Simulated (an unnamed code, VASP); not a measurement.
One calculation of Ca2Se, two programs

INCAR

```
SYSTEM = Ca2Se
PREC     = Accurate       ! precision mode
ENCUT    = 600            ! plane-wave cutoff, eV
EDIFF    = 1E-7           ! SCF threshold, eV
ISMEAR   = 0              ! smearing method
SIGMA    = 0.1            ! smearing width, eV
LREAL    = .False.        ! projectors in reciprocal space
LASPH    = .True.         ! aspherical terms in the spheres
NELM     = 100            ! most SCF steps
ALGO     = Normal         ! electronic algorithm
ISIF     = 3              ! what is computed and relaxed
LWAVE    = .False.        ! write WAVECAR
LCHARG   = .False.        ! write CHGCAR
GGA      = PE             ! functional
IBRION   = 2              ! ionic algorithm
NSW      = 90             ! ionic steps
EDIFFG   = -0.04          ! ionic threshold
```

File KPOINTS:

```
Automatic mesh
0
Gamma
  4 4 4
  0 0 0
```

POSCAR

```
Ca2Se
1.0
   -2.8300148600      2.8300148600      4.7488088500
    2.8300148600     -2.8300148600      4.7488088500
    2.8300148600      2.8300148600     -4.7488088500
Ca Se
4 2
Direct
    0.0000000000      0.0000000000      0.0000000000
    0.2500000000      0.7500000000      0.5000000000
    0.0045120300      0.5045120300      0.5000000000
    0.4954879700      0.9954879700      0.5000000000
    0.5000000000      0.5000000000      0.0000000000
    0.7500000000      0.2500000000      0.5000000000
```

Input for the unnamed code:

```yaml
crystal:
  lattice:
    - [-2.83001486, 2.83001486, 4.74880885]
    - [2.83001486, -2.83001486, 4.74880885]
    - [2.83001486, 2.83001486, -4.74880885]
  atoms:
    - { symbol: Ca, position: [0.0, 0.0, 0.0] }
    - { symbol: Ca, position: [0.25, 0.75, 0.5] }
    - { symbol: Ca, position: [0.00451203, 0.50451203, 0.5] }
    - { symbol: Ca, position: [0.49548797, 0.99548797, 0.5] }
    - { symbol: Se, position: [0.5, 0.5, 0.0] }
    - { symbol: Se, position: [0.75, 0.25, 0.5] }
basis:
  ecutwfc: 420
kpoints:
  mp_grid: { grid: [4, 4, 4] }
hamiltonian:
  xc: pbe
scf:
  occupations: { method: gaussian, width: 0.1 }
  lower_state_search: "off"
output:
  forces: true
  stress: true
  eigenvalues: true
relax:
  adjacent_minimum: "off"
  f_tol: 0.04
  max_steps: 70
  cell: { stress_tol: 0.4 }
```

Alike in both runs: task relaxation of cell and atoms; functional PBE; k mesh 4 × 4 × 4; occupations gaussian, width 0.1 eV; no spin polarisation.

```csv
,VASP,unnamed code
version,VASP 6.6.1,unnamed code
potentials or method,"VASP PAW PBE potentials, release 64 (Ca_sv, Se), cutoff 600 eV","scalar-relativistic, plane waves, PAW"
valence electrons in the cell,52,72
```

```tsv
	VASP	unnamed code	unnamed code less VASP
gap on the k mesh at the Fermi level, each at its own relaxed structure (eV)	none	none	-
relaxed volume (Å³/atom)	39.84	40.04	+0.200
relaxed length of the cell vector where the two differ most in proportion (Å)	7.808	7.863	+0.0545
```

A gap of «none» marks a metal or a gap that the smearing closes. VASP's potentials hold 52 valence electrons a cell and the unnamed code's 72, so a difference there can come from the potentials and not from the codes.

The k mesh is coarse, so the values compare programs but aren't converged. Noted on VASP's run: the volume moved by over 15 %.

Time and hardware:

|  | unnamed code | VASP |
| --- | --- | --- |
| wall time | 266 s | not given |
| run on | 1 thread | 1 core |
| processor | Arm Neoverse N1 | Intel Xeon Platinum 8375C (Ice Lake) |
| launch command | `dft run input.yaml --threads 1 --pin off --max-ram 2560MiB --backend cpu --events-out ev --progress --plain --runs-dir out` | `mpirun -np 1 vasp_std > vasp.out` |

Each time is that of a single run on a shared host, so it is rough. The unnamed code's time covers its whole relaxation, of 13 steps. The unnamed code was a development build.
